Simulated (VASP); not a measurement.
Here is a VASP 6.6.1 calculation.

INCAR

```
SYSTEM = NiO
PREC     = Accurate       ! precision mode
ENCUT    = 600            ! plane-wave cutoff, eV
EDIFF    = 1E-6           ! SCF threshold, eV
ISMEAR   = 0              ! smearing method
SIGMA    = 0.1            ! smearing width, eV
LREAL    = .FALSE.        ! projectors in reciprocal space
LASPH    = .TRUE.         ! aspherical terms in the spheres
NELM     = 200            ! most SCF steps
ALGO     = Normal         ! electronic algorithm
ISIF     = 2              ! what is computed and relaxed
LWAVE    = .FALSE.        ! write WAVECAR
LCHARG   = .TRUE.         ! write CHGCAR
ISPIN    = 2              ! spin polarisation
MAGMOM   = 1.01 0.17      ! initial moments
LORBIT   = 11             ! projections on sites
LMAXMIX  = 4              ! l up to which the mixer works
GGA      = PS             ! functional
LELF     = .TRUE.         ! ELF
LVHAR    = .TRUE.       
NBANDS   = 19             ! bands
GGA_COMPAT= .FALSE.
```

File KPOINTS:

```
regular mesh
0
G
  8 8 8
  0 0 0
```

Contents of POSCAR:

```
NiO
1.0
    0.0000000000      2.0529280984      2.0529280984
    2.0529280984      0.0000000000      2.0529280984
    2.0529280984      2.0529280984      0.0000000000
Ni O
1 1
Direct
    0.0000000000      0.0000000000      0.0000000000
    0.5000000000      0.5000000000      0.5000000000
```

Potentials or basis: VASP PAW PBE potentials, release 64 (Ni, O).

Launch:

```console
$ cat potpaw_PBE.64/Ni/POTCAR potpaw_PBE.64/O/POTCAR > POTCAR
$ mpirun -np 1 vasp_std > vasp.out
```

Task: Estimate the site moments.

Result: Ni +0.66; O +0.10 μB.

Task: What does it give for the net moment?

Result: 0.78 μB per cell.

Caveat: a cell with one magnetic atom can't hold antiferromagnetic order, which such compounds often take.

The PBEsol single point behind this (2 atoms in its input) took 30 s of wall time on one MPI rank of Intel Xeon 8481C. The host was shared with other jobs.
